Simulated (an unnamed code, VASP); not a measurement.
## One calculation of Ti2O, two programs

INCAR

```
SYSTEM = Ti2O
PREC = Accurate
ENCUT = 520
EDIFF = 1E-6
ISMEAR = 0
SIGMA = 0.15
LREAL = .FALSE.
LASPH = .TRUE.
NELM = 80
ALGO = Normal
ISIF = 2
LWAVE = .FALSE.
LCHARG = .FALSE.
GGA = PS
NBANDS = 22
```

The input KPOINTS:

```
Automatic mesh
0
G
  12 12 8
  0 0 0
```

Contents of POSCAR:

```
Ti2O
1.0
    2.9529519773      0.0000000000      0.0000000000
   -1.4764759887      2.5573314285      0.0000000000
    0.0000000000      0.0000000000      4.7237336589
Ti O
2 1
Direct
    0.7086564886      0.4963636005      0.3097444772
    0.3731504128      0.4797648211      0.7108553661
   -0.0818069014      0.0238715784     -0.0205998434
```

Input for the unnamed code:

```yaml
crystal:
  lattice:
    - [2.9529519773, 0.0, 0.0]
    - [-1.4764759887, 2.5573314285, 0.0]
    - [0.0, 0.0, 4.7237336589]
  atoms:
    - { symbol: Ti, position: [0.7086564886, 0.4963636005, 0.3097444772] }
    - { symbol: Ti, position: [0.3731504128, 0.4797648211, 0.7108553661] }
    - { symbol: O, position: [-0.0818069014, 0.0238715784, -0.0205998434] }
basis:
  ecutwfc: 420
kpoints:
  mp_grid: { grid: [12, 12, 8] }
hamiltonian:
  xc: pbesol
scf:
  occupations: { method: gaussian, width: 0.15 }
output:
  forces: true
  stress: true
  eigenvalues: true
```

Change from the starting cell: all atoms moved at random, sigma 0.25 Å a component.

Alike in both runs: task single point; functional PBEsol; k mesh 12 × 12 × 8; occupations gaussian, width 0.15 eV; no spin polarisation.

```csv
,VASP,unnamed code
version,VASP 6.6.1,unnamed code
potentials or method,"VASP PAW PBE potentials, release 64 (Ti_sv, O)","scalar-relativistic, plane waves, PAW"
plane-wave cutoff (eV),520,420
valence electrons in the cell,30,30
```

VASP gave:

```
gap on the k mesh at the Fermi level (eV)                     : none
pressure (GPa)                                                : 13.0
traceless stress, the component that is largest in VASP (GPa) : 19.24
rms of the force components (eV/Å)                            : 1.676
```

Which values does the unnamed code return?

gap on the k mesh at the Fermi level (eV): none; pressure (GPa): 12.4; traceless stress, the component that is largest in VASP (GPa): 18.47; rms of the force components (eV/Å): 1.624.

VASP's potentials were made for PBE, not for PBEsol. Atom by atom the forces differ by 0.057 eV/Å (rms over components). A gap of «none» marks a metal or a gap that the smearing closes. With one functional, cell and mesh, what is left measures potentials, basis and numerics.

Run times:

|  | unnamed code | VASP |
| --- | --- | --- |
| wall time | 36 s | not given |
| run on | 1 thread | 1 core |
| processor | Arm Neoverse V1 | Intel Xeon 6975P-C (Granite Rapids) |
| launch command | `dft run input.yaml --threads 1 --pin off --max-ram 2560MiB --backend cpu --events-out ev --progress --plain --runs-dir out` | `mpirun -np 1 vasp_std > vasp.out` |

Each time is that of a single run on a host shared with other jobs, which can slow it. A time includes anything else that the run computed. The unnamed code was a development build.
